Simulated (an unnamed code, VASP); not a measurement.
ZnS: VASP beside the unnamed code

```
CELL_PARAMETERS angstrom
1.90346 1.09897 9.35486
-1.90346 1.09897 9.35486
0.00000 -2.19793 9.35486
ATOMIC_POSITIONS crystal
Zn 0.99998 0.99998 0.99998
Zn 0.22227 0.22227 0.22227
Zn 0.44456 0.44456 0.44456
S 0.08327 0.08327 0.08327
S 0.52784 0.52784 0.52784
S 0.30541 0.30541 0.30541
```

Alike in both runs: task single point; functional r2SCAN; k mesh 8 × 8 × 8; no spin polarisation.

```csv
,VASP,unnamed code
version,VASP 6.6.1,unnamed code
potentials or method,"VASP PAW PBE potentials, release 64 (Zn, S)","plane waves, PAW"
plane-wave cutoff (eV),520,500
occupations,"gaussian, width 0.01 eV",fixed
valence electrons in the cell,54,54
```

|  | VASP | unnamed code | unnamed code less VASP |
| --- | --- | --- | --- |
| gap on the k mesh at the Fermi level (eV) | 2.77 | 2.76 | -0.010 |
| pressure (GPa) | 0.1 | 0.0 | -0.05 |

VASP's potentials were made for PBE, not for r2SCAN.

Time and hardware:

- unnamed code: 21 s of wall time on 4 threads of an Intel Xeon at 2.7 GHz, started by `dft run input.yaml --threads 4 --pin off --max-ram 4608MiB --backend cpu --events-out ev --progress --plain --runs-dir out`.

Each run was timed once on a host shared with other jobs, which can slow it. A run may also have computed things that aren't shown. The unnamed code was a development build. These times show the scale of the cost.
